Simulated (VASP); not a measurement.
# CoO (I-4m2) in VASP: notebook

Runs on CoO. Level: PBE. Tasks: single point.

Program: VASP 6.6.1. These are calculated values, not measurements. Logs are shortened: lines on timing, memory, paths and dates and some standing lists are left out, and cuts for length are marked.

## (1) The cell of the first run

It takes space group I-4m2 (No. 119, tetragonal). The conventional cell has a = 3.239 Å, b = 3.239 Å, c = 4.495 Å, α = 90.00°, β = 90.00°, γ = 90.00°. Within 2.6 Å of Co (site symmetry -4m2) lie 4 O at 1.97 Å. Within 2.6 Å of O (site symmetry -4m2) lie 4 Co at 1.97 Å.

## (2) Single point, PBE, collinear spin, antiferromagnetic start (volume scaled by 1.040)

File INCAR:

```
SYSTEM = CoO
PREC = Accurate
ENCUT = 520
EDIFF = 1E-7
ISMEAR = 0
SIGMA = 0.05
LREAL = .False.
LASPH = .True.
NELM = 150
ALGO = Normal
ISIF = 2
LWAVE = .False.
LCHARG = .False.
ISPIN = 2
MAGMOM = 2.27 -2.27 0 0
LORBIT = 11
LMAXMIX = 4
GGA = PE
NBANDS = 27
```

File KPOINTS:

```
Automatic mesh
0
Gamma
  12 12 6
  0 0 0
```

File POSCAR:

```
CoO
1.0
    0.0000000000      2.2901777956      2.2901777955
    4.4951929484      2.2901777956      2.2901777955
    4.4951929484      4.5803555911     -0.0000000001
Co O
2 2
Direct
    0.0000000000      0.0000000000      0.0000000000
    0.0000000000      0.0000000000      0.5000000000
    0.2500001652      0.2499998348      0.0000000000
    0.2499998348      0.2500001652      0.5000000000
```

Potentials or basis: VASP PAW PBE potentials, release 64 (Co, O).

On the command line:

```sh
$ cat potpaw_PBE.64/Co/POTCAR potpaw_PBE.64/O/POTCAR > POTCAR
$ mpirun -np 1 vasp_std > vasp.out
```

OUTCAR:

```text
SYSTEM = CoO
   PREC = Accurate
   ENCUT = 520
   EDIFF = 1E-7
   ISMEAR = 0
   LREAL = .False.
   LASPH = .True.
   NELM = 150
   ISIF = 2
   ISPIN = 2
   LORBIT = 11
   GGA = PE

 ion  position               nearest neighbor table
   1  0.000  0.000  0.000-   4 1.97   4 1.97   3 1.97   3 1.97
   2  0.000  0.000  0.500-   3 1.97   4 1.97   3 1.97   4 1.97
   3  0.250  0.250  0.000-   1 1.97   1 1.97   2 1.97   2 1.97
   4  0.250  0.250  0.500-   1 1.97   1 1.97   2 1.97   2 1.97

  LATTYP: Found a simple tetragonal cell.
 ALAT       =     3.2388004987
 C/A-ratio  =     1.3879190615

  Lattice vectors:

 A1 = (   0.0000000000,  -2.2901777956,  -2.2901777955)
 A2 = (   0.0000000000,   2.2901777955,  -2.2901777956)
 A3 = (   4.4951929484,   0.0000000000,   0.0000000000)

Analysis of symmetry for initial positions (statically):
=====================================================================
 Subroutine PRICEL returns following result:

  LATTYP: Found a body centered tetragonal cell.
 ALAT       =     3.2388004987
 C/A-ratio  =     1.3879190615
[... 12 lines left out ...]
 Subroutine GETGRP returns: Found  8 space group operations
 (whereof  8 operations were pure point group operations)
 out of a pool of 16 trial point group operations.

The static configuration has the point symmetry D_2d.

Analysis of symmetry for dynamics (positions and initial velocities):
=====================================================================
 Subroutine PRICEL returns following result:

  LATTYP: Found a body centered tetragonal cell.
 ALAT       =     3.2388004987
 C/A-ratio  =     1.3879190615
[... 12 lines left out ...]
 Subroutine GETGRP returns: Found  8 space group operations
 (whereof  8 operations were pure point group operations)
 out of a pool of 16 trial point group operations.

The dynamic configuration has the point symmetry D_2d.

Analysis of structural, dynamic, and magnetic symmetry:
=====================================================================
 Subroutine PRICEL returns following result:

  LATTYP: Found a body centered tetragonal cell.
 ALAT       =     3.2388004987
 C/A-ratio  =     1.3879190615
[... 12 lines left out ...]
 Subroutine GETGRP returns: Found  8 space group operations
 (whereof  8 operations were pure point group operations)
 out of a pool of 16 trial point group operations.

The overall configuration has the point symmetry D_2d.

 Subroutine INISYM returns: Found  8 space group operations
 (whereof  8 operations are pure point group operations),
 and found     2 'primitive' translations

----------------------------------------------------------------------------------------

                                     Primitive cell

  volume of cell :      23.5769

[... 115 lines left out ...]
   AEXX    =    0.0000 exact exchange contribution
   IVDW    =     0    specifies the selected vdW correction
   LEPSILON=     F    determine dielectric tensor
   LRPA    =     F    only Hartree local field effects (RPA)
 spin polarized calculation
 Gauss-broadening in eV      SIGMA  =   0.05
  energy-cutoff  :      520.00
  volume of cell :       47.15
 maximum number of plane-waves:      1288
   NGX = 13   NGY = 21   NGZ = 23

 number of electron      30.0000000 magnetization       0.0000000

 number of electron      30.0000003 magnetization      -0.0000000

 Free energy of the ion-electron system (eV)
  ---------------------------------------------------
  ext. energy  EPLUGINS =         0.00000000
  ---------------------------------------------------
  free energy    TOTEN  =       -26.89198981 eV

  energy without entropy =      -26.89090131  energy(sigma->0) =      -26.89144556

 E-fermi :   5.9791     XC(G=0): -11.0180

 val. band max:        5.9698722893   @ k =   0.5000  -0.1667   0.3333
 cond. band min:       5.9833840984   @ k =   0.5000  -0.0000   0.5000
 fundamental gap:      0.0135118091
 Fermi energy:         5.9791104356

 spin component 1

 k-point     1 :       0.0000    0.0000    0.0000
  band No.  band energies     occupation
      1     -13.8496      1.00000
      2     -13.0546      1.00000
      3      -0.8803      1.00000
      4       0.1474      1.00000
      5       0.1474      1.00000
      6       0.2360      1.00000
[... 709 lines left out ...]
     26      19.7963      0.00000
     27      23.9009      0.00000

 [... further k-points ...]

 spin component 2

 k-point     1 :       0.0000    0.0000    0.0000
  band No.  band energies     occupation
      1     -13.8496      1.00000
      2     -13.0546      1.00000
      3      -0.8803      1.00000
      4       0.1474      1.00000
      5       0.1474      1.00000
      6       0.2361      1.00000
[... 709 lines left out ...]
     26      19.7963      0.00000
     27      23.9009      0.00000

 [... further k-points ...]
[... 5 lines left out ...]
  --------------------------------------------------------------------------------------
  -------------------------------------------------------------------------------------
  Total       -1.3931667     -1.4296704     -1.4296704      0.0000000      0.0000000     -0.0000000
  in kB      -47.3365858    -48.5768988    -48.5768988      0.0000000      0.0000000     -0.0000000
  external PRESSURE =     -48.1634611 kB  Pullay stress =       0.0000000 kB

 VOLUME and BASIS-vectors are now :
 -----------------------------------------------------------------------------
  energy-cutoff  :      520.00
  volume of cell :       47.15
      direct lattice vectors                 reciprocal lattice vectors
     0.000000000  2.290177796  2.290177796    -0.222459861  0.218323661  0.218323661
     4.495192948  2.290177796  2.290177796     0.222459861 -0.218323661  0.218323661
     4.495192948  4.580355591 -0.000000000     0.000000000  0.218323661 -0.218323661

 POSITION                                       TOTAL-FORCE (eV/Angst)
 -----------------------------------------------------------------------------------
      0.00000      0.00000      0.00000        -0.000000     -0.000000     -0.000000
      2.24760      2.29018     -0.00000        -0.000000     -0.000000     -0.000000
      1.12380      1.14509      1.14509         0.000000      0.000000      0.000000
      3.37140      3.43527      1.14509         0.000000      0.000000      0.000000
 -----------------------------------------------------------------------------------
    total drift:                               -0.000009      0.000007      0.000003

  FREE ENERGIE OF THE ION-ELECTRON SYSTEM (eV)
  ---------------------------------------------------
  free  energy   TOTEN  =       -26.8919898136 eV

  energy  without entropy=      -26.8909013118  energy(sigma->0) =      -26.89144556

 total charge

# of ion       s       p       d       tot
------------------------------------------
    1        0.339   0.420   7.195   7.955
    2        0.339   0.420   7.195   7.955
    3        1.551   3.426   0.000   4.978
    4        1.551   3.426   0.000   4.978
--------------------------------------------------
tot          3.781   7.693  14.391  25.865

 magnetization (x)

# of ion       s       p       d       tot
------------------------------------------
    1        0.009   0.045   2.187   2.241
    2       -0.009  -0.045  -2.187  -2.241
    3        0.000   0.000   0.000   0.000
    4        0.000   0.000   0.000   0.000
--------------------------------------------------
tot          0.000   0.000   0.000   0.000
```

OSZICAR:

```text
N       E                     dE             d eps       ncg     rms          rms(c)
DAV:   1     0.251137226252E+03    0.25114E+03   -0.13470E+04 10896   0.129E+03
DAV:   2    -0.445464842818E+01   -0.25559E+03   -0.22866E+03 11151   0.309E+02
DAV:   3    -0.316081846437E+02   -0.27154E+02   -0.25733E+02 12101   0.115E+02
DAV:   4    -0.322241673723E+02   -0.61598E+00   -0.61312E+00 12005   0.179E+01
DAV:   5    -0.322434972601E+02   -0.19330E-01   -0.19326E-01 14406   0.299E+00    0.224E+01
DAV:   6    -0.322860106843E+02   -0.42513E-01   -0.49145E+01 13778   0.957E+01    0.322E+01
DAV:   7    -0.266819311641E+02    0.56041E+01   -0.23500E+01 11723   0.913E+01    0.102E+01
DAV:   8    -0.269733261043E+02   -0.29139E+00   -0.22874E+00 13656   0.119E+01    0.607E+00
DAV:   9    -0.268444145580E+02    0.12891E+00   -0.41524E-01 16374   0.107E+01    0.213E+00
DAV:  10    -0.269004425986E+02   -0.56028E-01   -0.15943E-01 15156   0.425E+00    0.113E+00
DAV:  11    -0.268914603264E+02    0.89823E-02   -0.25840E-02 14701   0.192E+00    0.349E-01
DAV:  12    -0.268920377679E+02   -0.57744E-03   -0.76547E-03 14222   0.753E-01    0.121E-01
DAV:  13    -0.268919589329E+02    0.78835E-04   -0.29495E-04 14234   0.264E-01    0.604E-02
DAV:  14    -0.268919750855E+02   -0.16153E-04   -0.22101E-04 14333   0.183E-01    0.471E-02
DAV:  15    -0.268919877661E+02   -0.12681E-04   -0.42384E-05 12443   0.969E-02    0.274E-02
DAV:  16    -0.268919893102E+02   -0.15441E-05   -0.13296E-05 14659   0.682E-02    0.469E-03
DAV:  17    -0.268919897493E+02   -0.43916E-06   -0.30976E-06 11851   0.118E-02    0.249E-03
DAV:  18    -0.268919898136E+02   -0.64318E-07   -0.13008E-07  9037   0.346E-03
   1 F= -.26891990E+02 E0= -.26891446E+02  d E =-.108850E-02  mag=    -0.0000
```

Run time: 6.8 min. Hardware: 1 thread of Oxide Virtual Turin-like, shared host; peak memory 0.33 GiB.

What came out:

| Item | Value |
| --- | --- |
| Free energy | -26.8920 eV |
| Pressure | -4.8 GPa |
| Band gap on the k mesh | zero (filled and empty bands overlap) |
| Net moment | 0.00 μB per cell |
| Site moments | Co +2.24, -2.24; O +0.00 μB |
| Valence electrons inside the program's atomic spheres | Co 7.96; O 4.98 |

Stress tensor (GPa, compression positive):
```
-4.73  0.00  0.00
 0.00 -4.86  0.00
 0.00  0.00 -4.86
```

Caveat: semilocal functionals often make such compounds metallic where correlation or magnetic order opens a gap, which also shifts bond lengths.

## (3) Single point, PBE, collinear spin, antiferromagnetic start (volume scaled by 1.070)

Changes to INCAR since step 2:

```diff
@@ -14,3 +14,3 @@
 ISPIN = 2
-MAGMOM = 2.27 -2.27 0 0
+MAGMOM = 2.31 -2.31 0 0
 LORBIT = 11
```

File KPOINTS:

```
regular mesh
0
Gamma
  12 12 6
  0 0 0
```

File POSCAR:

```
CoO
1.0
    0.0000000000      2.3082535299      2.3082535298
    4.5527117966      2.3082535299      2.3082535298
    4.5527117966      4.6165070598     -0.0000000001
Co O
2 2
Direct
    0.0000000000      0.0000000000      0.0000000000
    0.0000000000      0.0000000000      0.5000000000
    0.2500000170      0.2499999830      0.0000000000
    0.2499999830      0.2500000170      0.5000000000
```

Potentials or basis: VASP PAW PBE potentials, release 64 (Co, O).

On the command line:

```sh
$ cat potpaw_PBE.64/Co/POTCAR potpaw_PBE.64/O/POTCAR > POTCAR
$ mpirun -np 1 vasp_std > vasp.out
```

It took 9.3 min on 1 thread of Oxide Virtual Turin-like, shared host; peak memory 0.34 GiB.

The run converged. Its results:

```yaml
Free_energy: -26.8397 eV
Pressure: -7.8 GPa
Net_moment: 0.00 μB per cell
Site_moments: Co +2.28, -2.28; O +0.00 μB
Valence_electrons_inside_the_program's_atomic_spheres: Co 7.91; O 4.97
```

Stress tensor (GPa, compression positive):
```
-7.71  0.00  0.00
 0.00 -7.83  0.00
 0.00  0.00 -7.83
```

Levels at points of the mesh, in eV from the Fermi level:
Spin up:
| k point | band 11 | band 12 | band 13 | band 14 | band 15 | band 16 | band 17 | band 18 | band 19 | band 20 |
| --- | --- | --- | --- | --- | --- | --- | --- | --- | --- | --- |
| (0.00, 0.00, 0.00) | -1.95 | -1.24 | -1.24 | -0.76 | -0.59 | 0.04 | 1.38 | 1.70 | 1.70 | 5.27 |
| (0.50, 0.00, 0.00) | -1.85 | -1.48 | -1.36 | -0.65 | -0.31 | 0.68 | 1.12 | 1.38 | 5.20 | 5.59 |
| (0.50, 0.50, 0.00) | -2.02 | -1.90 | -1.61 | -0.55 | -0.51 | 0.08 | 0.08 | 0.76 | 5.26 | 5.26 |
| (0.00, 0.00, 0.50) | -1.99 | -1.87 | -1.47 | -0.61 | 0.00 | 0.56 | 0.57 | 1.43 | 4.98 | 5.30 |
| (0.50, 0.00, 0.50) | -2.67 | -1.89 | -1.61 | -0.54 | -0.02 | 0.01 | 0.01 | 0.80 | 6.93 | 6.93 |
| (0.00, 0.50, 0.50) | -2.07 | -0.91 | -0.91 | -0.78 | -0.18 | 1.21 | 1.51 | 1.51 | 2.79 | 2.96 |
Spin down:
| k point | band 11 | band 12 | band 13 | band 14 | band 15 | band 16 | band 17 | band 18 | band 19 | band 20 |
| --- | --- | --- | --- | --- | --- | --- | --- | --- | --- | --- |
| (0.00, 0.00, 0.00) | -1.95 | -1.24 | -1.24 | -0.76 | -0.59 | 0.04 | 1.38 | 1.70 | 1.70 | 5.27 |
| (0.50, 0.00, 0.00) | -1.85 | -1.48 | -1.36 | -0.65 | -0.31 | 0.68 | 1.12 | 1.38 | 5.20 | 5.59 |
| (0.50, 0.50, 0.00) | -2.02 | -1.90 | -1.61 | -0.55 | -0.51 | 0.08 | 0.08 | 0.76 | 5.26 | 5.26 |
| (0.00, 0.00, 0.50) | -1.99 | -1.87 | -1.47 | -0.61 | 0.00 | 0.56 | 0.57 | 1.43 | 4.98 | 5.30 |
| (0.50, 0.00, 0.50) | -2.67 | -1.89 | -1.61 | -0.54 | -0.02 | 0.01 | 0.01 | 0.80 | 6.93 | 6.93 |
| (0.00, 0.50, 0.50) | -2.07 | -0.91 | -0.91 | -0.78 | -0.18 | 1.21 | 1.51 | 1.51 | 2.79 | 2.96 |

Caveat: semilocal functionals often make such compounds metallic where correlation or magnetic order opens a gap, which also shifts bond lengths.

(Continued in part 2 of 2.)
